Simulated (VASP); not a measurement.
# TiAl (Pm-3m) in VASP: further runs

Runs on TiAl. Level: LDA. Tasks: single point.

Everything below comes from runs of VASP 6.6.1. Logs are shortened: lines on timing, memory, paths and dates and some standing lists are left out, and cuts for length are marked.

## (1) The cell of the first run

Symmetry: Pm-3m, No. 221, cubic system. The conventional cell has a = 3.018 Å, b = 3.018 Å, c = 3.018 Å, α = 90.00°, β = 90.00°, γ = 90.00°. Ti (site symmetry m-3m) has 8 Al at 2.61 Å and 6 Ti at 3.02 Å within 3.4 Å. Within 3.4 Å of Al (site symmetry m-3m) lie 8 Ti at 2.61 Å and 6 Al at 3.02 Å.

## (2) Single point, LDA

Input file INCAR:

```
SYSTEM = TiAl
ALGO = Normal
EDIFF = 1E-6
ENCUT = 500
GGA = CA
GGA_COMPAT = .False.
ISIF = 2
ISMEAR = 1
LASPH = .True.
LCHARG = .False.
LREAL = .False.
LWAVE = .False.
NBANDS = 14
NELM = 120
PREC = Accurate
SIGMA = 0.1
```

Input file KPOINTS:

```
k-points
0
Gamma
  7 7 7
  0 0 0
```

Input file POSCAR:

```
TiAl
1.0
    3.0180000000      0.0000000000      0.0000000000
    0.0000000000      3.0180000000      0.0000000000
    0.0000000000      0.0000000000      3.0180000000
Ti Al
1 1
Direct
    0.5000000000      0.5000000000      0.5000000000
    0.0000000000      0.0000000000      0.0000000000
```

Potentials or basis: VASP PAW LDA potentials, release 64 (Ti_sv, Al).

Run with:

```console
$ cat potpaw_LDA.64/Ti_sv/POTCAR potpaw_LDA.64/Al/POTCAR > POTCAR
$ mpirun -np 1 vasp_std > vasp.out
```

OUTCAR:

```text
SYSTEM = TiAl
   EDIFF = 1E-6
   ENCUT = 500
   GGA = CA
   ISIF = 2
   ISMEAR = 1
   LASPH = .True.
   LREAL = .False.
   NELM = 120
   PREC = Accurate

 ion  position               nearest neighbor table
   1  0.500  0.500  0.500-   2 2.61   2 2.61   2 2.61   2 2.61   2 2.61   2 2.61   2 2.61   2 2.61

   2  0.000  0.000  0.000-   1 2.61   1 2.61   1 2.61   1 2.61   1 2.61   1 2.61   1 2.61   1 2.61

  LATTYP: Found a simple cubic cell.
 ALAT       =     3.0180000000

  Lattice vectors:

 A1 = (   3.0180000000,   0.0000000000,   0.0000000000)
 A2 = (   0.0000000000,   3.0180000000,   0.0000000000)
 A3 = (   0.0000000000,   0.0000000000,   3.0180000000)

Analysis of symmetry for initial positions (statically):
=====================================================================
 Subroutine PRICEL returns:
 Original cell was already a primitive cell.

 Routine SETGRP: Setting up the symmetry group for a
 simple cubic supercell.

 Subroutine GETGRP returns: Found 48 space group operations
 (whereof 48 operations were pure point group operations)
 out of a pool of 48 trial point group operations.

The static configuration has the point symmetry O_h .

Analysis of symmetry for dynamics (positions and initial velocities):
=====================================================================
 Subroutine PRICEL returns:
 Original cell was already a primitive cell.

 Routine SETGRP: Setting up the symmetry group for a
 simple cubic supercell.

 Subroutine GETGRP returns: Found 48 space group operations
 (whereof 48 operations were pure point group operations)
 out of a pool of 48 trial point group operations.

The dynamic configuration has the point symmetry O_h .

 Subroutine INISYM returns: Found 48 space group operations
 (whereof 48 operations are pure point group operations),
 and found     1 'primitive' translations

----------------------------------------------------------------------------------------

                                     Primitive cell

  volume of cell :      27.4889

  direct lattice vectors                    reciprocal lattice vectors
     3.018000000  0.000000000  0.000000000     0.331345262  0.000000000  0.000000000
     0.000000000  3.018000000  0.000000000     0.000000000  0.331345262  0.000000000
     0.000000000  0.000000000  3.018000000     0.000000000  0.000000000  0.331345262

  length of vectors
     3.018000000  3.018000000  3.018000000     0.331345262  0.331345262  0.331345262

  position of ions in fractional coordinates (direct lattice)
[... 84 lines left out ...]
   PSTRESS=    0.0 pullay stress
   NELECT =      15.0000    total number of electrons
   NUPDOWN=      -1.0000    fix difference up-down
   EMIN   =  10.00;   EMAX   =-10.00  energy-range for DOS
   EFERMI =   0.00;   METHOD = LEGACY
   ISMEAR =     1;   SIGMA  =   0.10  broadening in eV -4-tet -1-fermi 0-gaus
   EFERMI_NEDOS =   21; number of points for ismear=-14 and -15
   IALGO  =     38    algorithm
   IMIX   =      4    mixing-type and parameters
     AMIX     =   0.40;   BMIX     =  1.00
     AMIX_MAG =   1.60;   BMIX_MAG =  1.00
  volume/ion in A,a.u.               =      13.74        92.75
  Fermi-wavevector in a.u.,A,eV,Ry     =   1.337784  2.528045 24.349887  1.789666
  Thomas-Fermi vector in A             =   2.466306
   LORBIT       =      0    0 simple, 1 ext, 2 COOP (PROOUT), +10 PAW based schemes
   GGA     = CA    functional components
   LHFCALC =     F    Hartree Fock is set to
   AEXX    =    0.0000 exact exchange contribution
   IVDW    =     0    specifies the selected vdW correction
   LEPSILON=     F    determine dielectric tensor
   LRPA    =     F    only Hartree local field effects (RPA)
 non-spin polarized calculation
 Methfessel and Paxton  Order N= 1 SIGMA  =   0.10
  energy-cutoff  :      500.00
  volume of cell :       27.49
 maximum number of plane-waves:       739
 NGX is ok and might be reduce to    24

 number of electron      14.9999999 magnetization

 Free energy of the ion-electron system (eV)
  ---------------------------------------------------
  ext. energy  EPLUGINS =         0.00000000
  ---------------------------------------------------
  free energy    TOTEN  =       -13.17287410 eV

  energy without entropy =      -13.17383868  energy(sigma->0) =      -13.17319563

 E-fermi :  10.2814     XC(G=0): -12.0131

 val. band max:       10.2577325948   @ k =   0.2857   0.2857   0.0000
 cond. band min:      10.4134735167   @ k =   0.2857   0.2857   0.1429
 fundamental gap:      0.1557409219
 Fermi energy:        10.2814488126

 k-point     1 :       0.0000    0.0000    0.0000
  band No.  band energies     occupation
      1     -45.6197      2.00000
      2     -22.1825      2.00000
      3     -22.1825      2.00000
      4     -22.1825      2.00000
      5       0.4021      2.00000
      6       8.4459      2.00000
      7       8.4459      2.00000
      8      12.3899      0.00000
      9      12.3899      0.00000
     10      12.3899      0.00000
     11      15.5187      0.00000
     12      15.5187      0.00000
     13      15.5187      0.00000
     14      20.1003      0.00000
[... 309 lines left out ...]
      1     -45.5326      2.00000
      2     -22.3969      2.00000
      3     -22.3947      2.00000
      4     -22.3947      2.00000
      5       6.2541      2.00000
      6       6.8585      2.00000
      7       6.8585      2.00000
      8      12.5277      0.00000
      9      12.5706      0.00000
     10      12.5706      0.00000
     11      12.7239      0.00000
     12      14.8459      0.00000
     13      14.8459      0.00000
     14      18.3265      0.00000

------------------------ aborting loop because EDIFF is reached ----------------------------------------

  FORCE on cell =-STRESS in cart. coord.  units (eV):
  Direction    XX          YY          ZZ          XY          YZ          ZX
  --------------------------------------------------------------------------------------
  -------------------------------------------------------------------------------------
  Total        2.7367046      2.7367046      2.7367046     -0.0000000      0.0000000     -0.0000000
  in kB      159.5073865    159.5073865    159.5073865     -0.0000000      0.0000000     -0.0000000
  external PRESSURE =     159.5073865 kB  Pullay stress =       0.0000000 kB

 VOLUME and BASIS-vectors are now :
 -----------------------------------------------------------------------------
  energy-cutoff  :      500.00
  volume of cell :       27.49
      direct lattice vectors                 reciprocal lattice vectors
     3.018000000  0.000000000  0.000000000     0.331345262  0.000000000  0.000000000
     0.000000000  3.018000000  0.000000000     0.000000000  0.331345262  0.000000000
     0.000000000  0.000000000  3.018000000     0.000000000  0.000000000  0.331345262

 POSITION                                       TOTAL-FORCE (eV/Angst)
 -----------------------------------------------------------------------------------
      1.50900      1.50900      1.50900         0.000000      0.000000      0.000000
      0.00000      0.00000      0.00000         0.000000      0.000000      0.000000
 -----------------------------------------------------------------------------------
    total drift:                                0.000000     -0.000000     -0.000000

  FREE ENERGIE OF THE ION-ELECTRON SYSTEM (eV)
  ---------------------------------------------------
  free  energy   TOTEN  =       -13.1728741001 eV

  energy  without entropy=      -13.1738386756  energy(sigma->0) =      -13.17319563
```

Wall time 12 s (1 thread of AMD EPYC 7R43 (Zen 3), shared host); peak memory 0.09 GiB.

What came out:

| Item | Value |
| --- | --- |
| Free energy | -13.1729 eV |
| Pressure | 16.0 GPa |
| Band gap on the k mesh | zero (an odd number of electrons rules out a gap without spin polarisation) |

Levels at points of the mesh, in eV from the Fermi level:
```csv
k point,band 4,band 5,band 6,band 7,band 8,band 9,band 10,band 11
"(0.00, 0.00, 0.00)",-32.46,-9.88,-1.84,-1.84,2.11,2.11,2.11,5.24
```

Caveat: the cell stands under pressure.

## (3) Single point, LDA

Input file INCAR:

```
PREC     = Accurate       # precision mode
ENCUT    = 500            # plane-wave cutoff, eV
EDIFF    = 1E-6           # SCF threshold, eV
ISMEAR   = 1              # smearing method
SIGMA    = 0.1            # smearing width, eV
LREAL    = False          # projectors in reciprocal space
LASPH    = True           # aspherical terms in the spheres
NELM     = 120            # most SCF steps
ALGO     = Normal         # electronic algorithm
ISIF     = 2              # what is computed and relaxed
LWAVE    = False          # write WAVECAR
LCHARG   = False          # write CHGCAR
GGA      = CA             # functional
NBANDS   = 14             # bands
GGA_COMPAT= False
```

Input file KPOINTS:

```
Automatic mesh
0
Gamma
  7 7 7
```

POSCAR is that of step 2.

Potentials or basis: VASP PAW LDA potentials, release 64 (Ti_sv, Al).

Run with:

```console
$ cat potpaw_LDA.64/Ti_sv/POTCAR potpaw_LDA.64/Al/POTCAR > POTCAR
$ mpirun -np 1 vasp_std > vasp.out
```

OUTCAR:

```text
PREC = Accurate
   ENCUT = 500
   EDIFF = 1E-6
   ISMEAR = 1
   LREAL = False
   LASPH = True
   NELM = 120
   ISIF = 2
   GGA = CA

 ion  position               nearest neighbor table
   1  0.500  0.500  0.500-   2 2.61   2 2.61   2 2.61   2 2.61   2 2.61   2 2.61   2 2.61   2 2.61

   2  0.000  0.000  0.000-   1 2.61   1 2.61   1 2.61   1 2.61   1 2.61   1 2.61   1 2.61   1 2.61

  LATTYP: Found a simple cubic cell.
 ALAT       =     3.0180000000

  Lattice vectors:

[... 521 lines left out ...]
------------------------ aborting loop because EDIFF is reached ----------------------------------------

  FORCE on cell =-STRESS in cart. coord.  units (eV):
  Direction    XX          YY          ZZ          XY          YZ          ZX
  --------------------------------------------------------------------------------------
  -------------------------------------------------------------------------------------
  Total        2.7367046      2.7367046      2.7367046     -0.0000000      0.0000000     -0.0000000
  in kB      159.5073865    159.5073865    159.5073865     -0.0000000      0.0000000     -0.0000000
  external PRESSURE =     159.5073865 kB  Pullay stress =       0.0000000 kB

 VOLUME and BASIS-vectors are now :
 -----------------------------------------------------------------------------
  energy-cutoff  :      500.00
  volume of cell :       27.49
      direct lattice vectors                 reciprocal lattice vectors
     3.018000000  0.000000000  0.000000000     0.331345262  0.000000000  0.000000000
     0.000000000  3.018000000  0.000000000     0.000000000  0.331345262  0.000000000
     0.000000000  0.000000000  3.018000000     0.000000000  0.000000000  0.331345262

 POSITION                                       TOTAL-FORCE (eV/Angst)
 -----------------------------------------------------------------------------------
      1.50900      1.50900      1.50900         0.000000      0.000000      0.000000
      0.00000      0.00000      0.00000         0.000000      0.000000      0.000000
 -----------------------------------------------------------------------------------
    total drift:                                0.000000     -0.000000     -0.000000

  FREE ENERGIE OF THE ION-ELECTRON SYSTEM (eV)
  ---------------------------------------------------
  free  energy   TOTEN  =       -13.1728741001 eV

  energy  without entropy=      -13.1738386756  energy(sigma->0) =      -13.17319563
```

Wall time 8 s (1 thread of AMD EPYC 7R43 (Zen 3), shared host); peak memory 0.09 GiB.

Results:

```yaml
Free_energy: -13.1729 eV
Pressure: 16.0 GPa
Band_gap_on_the_k_mesh: zero (an odd number of electrons rules out a gap without spin polarisation)
```

Levels at points of the mesh, in eV from the Fermi level:
```
           k point  band 4  band 5  band 6  band 7  band 8  band 9  band 10  band 11
(0.00, 0.00, 0.00)  -32.46   -9.88   -1.84   -1.84    2.11    2.11     2.11     5.24
```

Caveat: the cell stands under pressure.

The gap in the log of VASP goes by the Fermi energy; the results here count the filled bands.